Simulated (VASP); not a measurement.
# Ta (Im-3m) in VASP: a series of runs

The runs below take Ta through single point, with LDA.

Program: VASP 6.6.1. These are calculated values, not measurements. Logs are shortened: lines on timing, memory, paths and dates and some standing lists are left out, and cuts for length are marked.

## Step 1: The cell of the first run

It takes space group Im-3m (No. 229, cubic). The conventional cell has a = 2.740 Å, b = 2.740 Å, c = 2.740 Å, α = 90.00°, β = 90.00°, γ = 90.00°. Within 3.1 Å of Ta (site symmetry m-3m) lie 14 Ta at 2.37 to 2.74 Å.

## Step 2: Single point, LDA

INCAR

```
PREC = Accurate ; ENCUT = 500
EDIFF = 1E-6 ; ISMEAR = -1
SIGMA = 0.08 ; LREAL = False
LASPH = True ; NELM = 120
ALGO = Normal ; ISIF = 2
LWAVE = False ; LCHARG = False
NBANDS = 12 ; GGA_COMPAT = False
```

KPOINTS

```
regular mesh
0
Gamma
  20 20 20
```

POSCAR

```
Ta
1.0
   -1.3700320134      1.3700320134      1.3700320134
    1.3700320134     -1.3700320134      1.3700320134
    1.3700320134      1.3700320134     -1.3700320134
Ta
1
Direct
    0.0000000000      0.0000000000      0.0000000000
```

Potentials or basis: VASP PAW LDA potentials, release 64 (Ta_pv).

On the command line:

```sh
> cat potpaw_LDA.64/Ta_pv/POTCAR > POTCAR
> mpirun -np 1 vasp_std > vasp.out
```

OUTCAR:

```text
PREC = Accurate
   ENCUT = 500
   EDIFF = 1E-6
   ISMEAR = -1
   LREAL = False
   LASPH = True
   NELM = 120
   ISIF = 2

 ion  position               nearest neighbor table
   1  0.000  0.000  0.000-

  LATTYP: Found a body centered cubic cell.
 ALAT       =     2.7400640268

  Lattice vectors:

 A1 = (  -1.3700320134,   1.3700320134,   1.3700320134)
 A2 = (   1.3700320134,  -1.3700320134,   1.3700320134)
 A3 = (   1.3700320134,   1.3700320134,  -1.3700320134)

Analysis of symmetry for initial positions (statically):
=====================================================================
 Subroutine PRICEL returns:
 Original cell was already a primitive cell.

 Routine SETGRP: Setting up the symmetry group for a
 body centered cubic supercell.

 Subroutine GETGRP returns: Found 48 space group operations
 (whereof 48 operations were pure point group operations)
 out of a pool of 48 trial point group operations.

The static configuration has the point symmetry O_h .

Analysis of symmetry for dynamics (positions and initial velocities):
=====================================================================
 Subroutine PRICEL returns:
 Original cell was already a primitive cell.

 Routine SETGRP: Setting up the symmetry group for a
 body centered cubic supercell.

 Subroutine GETGRP returns: Found 48 space group operations
 (whereof 48 operations were pure point group operations)
 out of a pool of 48 trial point group operations.

The dynamic configuration has the point symmetry O_h .

 Subroutine INISYM returns: Found 48 space group operations
 (whereof 48 operations are pure point group operations),
 and found     1 'primitive' translations

----------------------------------------------------------------------------------------

                                     Primitive cell

  volume of cell :      10.2861

  direct lattice vectors                    reciprocal lattice vectors
    -1.370032013  1.370032013  1.370032013     0.000000000  0.364954976  0.364954976
     1.370032013 -1.370032013  1.370032013     0.364954976  0.000000000  0.364954976
     1.370032013  1.370032013 -1.370032013     0.364954976  0.364954976  0.000000000

  length of vectors
     2.372965055  2.372965055  2.372965055     0.516124276  0.516124276  0.516124276

  position of ions in fractional coordinates (direct lattice)
     0.000000000  0.000000000  0.000000000

  ion indices of the primitive-cell ions
   primitive index   ion index
                 1           1

----------------------------------------------------------------------------------------

 KPOINTS: regular mesh

Automatic generation of k-mesh.
 Grid dimensions read from file:
 generate k-points for:   20   20   20

 Generating k-lattice:

  Cartesian coordinates                     Fractional coordinates (reciprocal lattice)
     0.000000000  0.018247749  0.018247749     0.050000000  0.000000000  0.000000000
     0.018247749  0.000000000  0.018247749     0.000000000  0.050000000  0.000000000
     0.018247749  0.018247749  0.000000000     0.000000000  0.000000000  0.050000000

  Length of vectors
     0.025806214  0.025806214  0.025806214

  Shift w.r.t. Gamma in fractional coordinates (k-lattice)
     0.000000000  0.000000000  0.000000000

 Subroutine IBZKPT returns following result:
 ===========================================

 Found    256 irreducible k-points:

 Following reciprocal coordinates:
            Coordinates               Weight
  0.000000  0.000000  0.000000      1.000000
  0.050000  0.000000  0.000000     12.000000
  0.100000  0.000000  0.000000     12.000000
  0.150000  0.000000  0.000000     12.000000
  0.200000  0.000000  0.000000     12.000000
  0.250000  0.000000  0.000000     12.000000
[... 16 lines left out ...]
  0.200000  0.100000 -0.000000     48.000000
  0.250000  0.100000 -0.000000     48.000000
 [... further k-points ...]
   k-points           NKPTS =    256   k-points in BZ     NKDIM =    256   number of bands    NBANDS=     12
   number of dos      NEDOS =    301   number of ions     NIONS =      1
   total plane-waves  NPLWV =   5832
   dimension x,y,z NGX =    18 NGY =   18 NGZ =   18
   dimension x,y,z NGXF=    36 NGYF=   36 NGZF=   36
   ions per type =               1
   NGX,Y,Z   is equivalent  to a cutoff of  12.61, 12.61, 12.61 a.u.
   NGXF,Y,Z  is equivalent  to a cutoff of  25.22, 25.22, 25.22 a.u.
 SYSTEM =  unknown system
   PREC   = accura    normal or accurate (medium, high low for compatibility)
   ISTART =      0    job   : 0-new  1-cont  2-samecut
   ICHARG =      2    charge: 1-file 2-atom 10-const
   ISPIN  =      1    spin polarized calculation?
   LNONCOLLINEAR =      F non collinear calculations
   LSORBIT =      F    spin-orbit coupling
   LASPH  =      T    aspherical Exc in radial PAW
   ENCUT  =  500.0 eV  36.75 Ry    6.06 a.u.   4.33  4.33  4.33*2*pi/ulx,y,z
   NELM   =    120;   NELMIN=  2; NELMDL= -5     # of ELM steps
   EDIFF  = 0.1E-05   stopping-criterion for ELM
   LREAL  =      F    real-space projection
[... 7 lines left out ...]
   TEBEG  =    0.0;   TEEND  =   0.0 temperature during run
   PSTRESS=    0.0 pullay stress
   NELECT =      11.0000    total number of electrons
   NUPDOWN=      -1.0000    fix difference up-down
   EMIN   =  10.00;   EMAX   =-10.00  energy-range for DOS
   EFERMI =   0.00;   METHOD = LEGACY
   ISMEAR =    -1;   SIGMA  =   0.08  broadening in eV -4-tet -1-fermi 0-gaus
   EFERMI_NEDOS =   21; number of points for ismear=-14 and -15
   IALGO  =     38    algorithm
   IMIX   =      4    mixing-type and parameters
     AMIX     =   0.40;   BMIX     =  1.00
     AMIX_MAG =   1.60;   BMIX_MAG =  1.00
  volume/ion in A,a.u.               =      10.29        69.41
  Fermi-wavevector in a.u.,A,eV,Ry     =   1.674127  3.163641 38.133056  2.802701
  Thomas-Fermi vector in A             =   2.758977
   LORBIT       =      0    0 simple, 1 ext, 2 COOP (PROOUT), +10 PAW based schemes
   GGA     = CA    functional components
   LHFCALC =     F    Hartree Fock is set to
   AEXX    =    0.0000 exact exchange contribution
   IVDW    =     0    specifies the selected vdW correction
   LEPSILON=     F    determine dielectric tensor
   LRPA    =     F    only Hartree local field effects (RPA)
 non-spin polarized calculation
  energy-cutoff  :      500.00
  volume of cell :       10.29
 maximum number of plane-waves:       276
 NGX is ok and might be reduce to    18

 number of electron      10.9999997 magnetization

 Free energy of the ion-electron system (eV)
  ---------------------------------------------------
  ext. energy  EPLUGINS =         0.00000000
  ---------------------------------------------------
  free energy    TOTEN  =        -8.50699832 eV

  energy without entropy =       -8.49675015  energy(sigma->0) =       -8.50187424

 E-fermi :  11.6752     XC(G=0): -15.9076

 val. band max:       11.6618694378   @ k =  -0.2500   0.4500   0.0500
 cond. band min:      11.6800188500   @ k =  -0.2500   0.3500   0.1500
 fundamental gap:      0.0181494122
 Fermi energy:        11.6751628007

 k-point     1 :       0.0000    0.0000    0.0000
  band No.  band energies     occupation
      1     -19.4472      2.00000
      2     -19.4472      2.00000
      3     -19.4472      2.00000
      4       2.2264      2.00000
      5      11.2254      1.99279
      6      11.2254      1.99279
      7      11.2254      1.99279
      8      16.8657      0.00000
      9      16.8657      0.00000
     10      26.2489      0.00000
     11      28.9378      0.00000
     12      28.9378      0.00000

 k-point     2 :       0.0500    0.0000    0.0000
  band No.  band energies     occupation
      1     -19.6390      2.00000
      2     -19.4978      2.00000
      3     -19.4509      2.00000
      4       2.4825      2.00000
      5      11.0647      1.99903
      6      11.1960      1.99501
      7      11.4591      1.87416
      8      16.5480      0.00000
      9      16.8512      0.00000
     10      26.2485      0.00000
     11      29.1717      0.00000
     12      29.2955      0.00000

 k-point     3 :       0.1000    0.0000    0.0000
  band No.  band energies     occupation
      1     -20.1739      2.00000
      2     -19.6422      2.00000
      3     -19.4615      2.00000
      4       3.1805      2.00000
      5      10.6244      2.00000
      6      11.0748      1.99890
      7      12.1508      0.00522
      8      15.9231      0.00000
      9      16.8274      0.00000
     10      26.2479      0.00000
     11      29.8263      0.00000
     12      30.3265      0.00000

 k-point     4 :       0.1500    0.0000    0.0000
  band No.  band energies     occupation
      1     -20.9519      2.00000
      2     -19.8606      2.00000
      3     -19.4783      2.00000
      4       4.1058      2.00000
      5      10.0021      2.00000
      6      10.8564      1.99993
      7      13.2731      0.00000
      8      15.5373      0.00000
      9      16.8415      0.00000
     10      26.2462      0.00000
     11      30.7448      0.00000
     12      31.9310      0.00000

 k-point     5 :       0.2000    0.0000    0.0000
  band No.  band energies     occupation
      1     -21.8553      2.00000
      2     -20.1255      2.00000
      3     -19.4997      2.00000
      4       4.8755      2.00000
      5       9.3031      2.00000
      6      10.8148      1.99996
      7      14.7849      0.00000
      8      15.6327      0.00000
      9      16.9451      0.00000
     10      26.2443      0.00000
     11      31.5689      0.00000
     12      34.0007      0.00000

 k-point     6 :       0.2500    0.0000    0.0000
  band No.  band energies     occupation
      1     -22.7779      2.00000
      2     -20.4067      2.00000
      3     -19.5238      2.00000
      4       5.0781      2.00000
      5       8.6119      2.00000
      6      11.4111      1.92888
      7      16.1370      0.00000
      8      16.6328      0.00000
      9      17.1766      0.00000
     10      26.2420      0.00000
     11      31.6284      0.00000
     12      36.4448      0.00000

 k-point     7 :       0.3000    0.0000    0.0000
  band No.  band energies     occupation
      1     -23.6346      2.00000
      2     -20.6763      2.00000
      3     -19.5482      2.00000
      4       4.7502      2.00000
      5       7.9881      2.00000
      6      12.6483      0.00001
      7      16.8879      0.00000
      8      17.5532      0.00000
      9      18.7485      0.00000
     10      26.2388      0.00000
     11      30.6082      0.00000
     12      37.0082      0.00000

 k-point     8 :       0.3500    0.0000    0.0000
  band No.  band energies     occupation
      1     -24.3614      2.00000
      2     -20.9102      2.00000
      3     -19.5707      2.00000
      4       4.2375      2.00000
      5       7.4714      2.00000
      6      14.1552      0.00000
      7      17.6933      0.00000
      8      18.0628      0.00000
      9      21.0328      0.00000
     10      26.2348      0.00000
     11      29.0815      0.00000
     12      35.9073      0.00000
[... 166 lines left out ...]
 k-point    20 :       0.4500    0.0500    0.0000
  band No.  band energies     occupation
      1     -25.3025      2.00000
      2     -21.2920      2.00000
      3     -19.6736      2.00000
      4       3.5732      2.00000
      5       6.8829      2.00000
      6      16.9348      0.00000
      7      17.7700      0.00000
      8      19.9842      0.00000
      9      25.9661      0.00000
     10      26.2262      0.00000
     11      26.5774      0.00000
     12      35.0557      0.00000

 k-point    21 :       0.1000    0.1000    0.0000
  band No.  band energies     occupation
      1     -21.3325      2.00000
      2     -19.8837      2.00000
      3     -19.6286      2.00000
      4       4.6564      2.00000
      5       9.9991      2.00000
      6      10.1767      2.00000
      7      14.2075      0.00000
      8      14.9970      0.00000
      9      17.3414      0.00000
     10      26.2455      0.00000
     11      30.7585      0.00000
     12      33.5413      0.00000

 k-point    22 :       0.1500    0.1000    0.0000
  band No.  band energies     occupation
      1     -22.1155      2.00000
      2     -20.1592      2.00000
      3     -19.6903      2.00000
      4       5.4599      2.00000
      5       9.3945      2.00000
      6       9.9570      2.00000
      7      14.8976      0.00000
      8      15.8845      0.00000
      9      17.7522      0.00000
     10      26.2436      0.00000
     11      31.7348      0.00000
     12      34.6178      0.00000

 k-point    23 :       0.2000    0.1000   -0.0000
  band No.  band energies     occupation
      1     -22.9183      2.00000
      2     -20.4868      2.00000
      3     -19.7330      2.00000
      4       5.7383      2.00000
      5       8.7356      2.00000
      6      10.4310      2.00000
      7      15.2161      0.00000
      8      17.8535      0.00000
      9      18.1829      0.00000
     10      26.2411      0.00000
     11      32.1364      0.00000
     12      34.9785      0.00000

 k-point    24 :       0.2500    0.1000   -0.0000
  band No.  band energies     occupation
      1     -23.6699      2.00000
      2     -20.8109      2.00000
      3     -19.7691      2.00000
      4       5.4341      2.00000
      5       8.1741      2.00000
      6      11.5575      1.62629
      7      15.8840      0.00000
      8      18.6099      0.00000
      9      20.0185      0.00000
     10      26.2379      0.00000
     11      31.0929      0.00000
     12      35.9319      0.00000

 [... further k-points ...]

------------------------ aborting loop because EDIFF is reached ----------------------------------------

  FORCE on cell =-STRESS in cart. coord.  units (eV):
  Direction    XX          YY          ZZ          XY          YZ          ZX
  --------------------------------------------------------------------------------------
  -------------------------------------------------------------------------------------
  Total       19.5377641     19.5377641     19.5377641     -0.0000000     -0.0000000      0.0000000
  in kB     3043.2196919   3043.2196919   3043.2196919     -0.0000000     -0.0000000      0.0000000
  external PRESSURE =    3043.2196919 kB  Pullay stress =       0.0000000 kB

 VOLUME and BASIS-vectors are now :
 -----------------------------------------------------------------------------
  energy-cutoff  :      500.00
  volume of cell :       10.29
      direct lattice vectors                 reciprocal lattice vectors
    -1.370032013  1.370032013  1.370032013     0.000000000  0.364954976  0.364954976
     1.370032013 -1.370032013  1.370032013     0.364954976  0.000000000  0.364954976
     1.370032013  1.370032013 -1.370032013     0.364954976  0.364954976  0.000000000

 POSITION                                       TOTAL-FORCE (eV/Angst)
 -----------------------------------------------------------------------------------
      0.00000      0.00000      0.00000         0.000000      0.000000     -0.000000
 -----------------------------------------------------------------------------------
    total drift:                                0.000000      0.000000     -0.000000

  FREE ENERGIE OF THE ION-ELECTRON SYSTEM (eV)
  ---------------------------------------------------
  free  energy   TOTEN  =        -8.5069983196 eV

  energy  without entropy=       -8.4967501549  energy(sigma->0) =       -8.50187424
```

It took 44 s on 1 thread of Intel Xeon 8481C, shared host; peak memory 0.14 GiB.

Results:

- Free energy: -8.5070 eV
- Pressure: 304.3 GPa
- Band gap on the k mesh: zero (an odd number of electrons rules out a gap without spin polarisation)

Levels at points of the mesh, in eV from the Fermi level:
```csv
k point,band 3,band 4,band 5,band 6,band 7,band 8,band 9,band 10
"(0.00, 0.00, 0.00)",-31.12,-9.45,-0.45,-0.45,-0.45,5.19,5.19,14.57
"(0.50, 0.00, 0.00)",-31.28,-8.32,-4.90,6.00,6.51,7.72,14.33,14.38
"(0.50, 0.50, 0.50)",-35.01,-9.35,-9.35,11.92,11.92,11.92,14.54,15.78
```

Caveat: the cell stands under pressure; spin-orbit coupling is left out, which moves the levels of the heavy elements.

(Part 1 of 2 ends here.)

The gap in the log of VASP goes by the Fermi energy; the results here count the filled bands.